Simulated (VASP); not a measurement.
Wanted: the native input for a VASP 6.6.1 run.

```
Task                   : single point
Functional             : PBE
Potentials or basis    : VASP PAW PBE potentials, release 64 (Co)
Cutoff                 : 520 eV
k mesh                 : 11 × 11 × 11
Occupations            : gaussian, width 0.1 eV
Spin                   : no spin polarisation
Dipole correction      : no
Further INCAR settings : ALGO = Normal; EDIFF = 1e-06; NBANDS = 16
```

The structure of Co lies in POSCAR:

```
Co
1.0
    3.5979000000      1.7989500000      1.7989500000
    1.7989500000      3.5979000000      1.7989500000
    1.7989500000      1.7989500000      3.5979000000
Co
2
Direct
    0.0000000000      0.0000000000      0.0000000000
    0.5000000000      0.5000000000      0.5000000000
```

The input as run:

INCAR

```
SYSTEM = Co
PREC = Accurate ; ENCUT = 520
EDIFF = 1E-6 ; ISMEAR = 0
SIGMA = 0.1 ; LREAL = .False.
LASPH = .True. ; NELM = 80
ALGO = Normal ; ISIF = 2
LWAVE = .False. ; LCHARG = .False.
GGA = PE ; NBANDS = 16
```

KPOINTS

```
regular mesh
0
Gamma
  11 11 11
  0 0 0
```

Potentials or basis: VASP PAW PBE potentials, release 64 (Co).

Command:

```bash
$ cat potpaw_PBE.64/Co/POTCAR > POTCAR
$ mpirun -np 1 vasp_std > vasp.out
```

Results of the run:

```yaml
Pressure: -23.4 GPa
Band_gap_on_the_k_mesh: zero (band 9 reaches 9.48 eV, above the bottom of band 10 at 8.47 eV)
```

Caveat: the run has no spin polarisation.

Wall time 89 s on 1 thread of Intel(R) Xeon(R) Platinum 8488C (Sapphire Rapids) (shared host), peak memory 0.23 GiB.
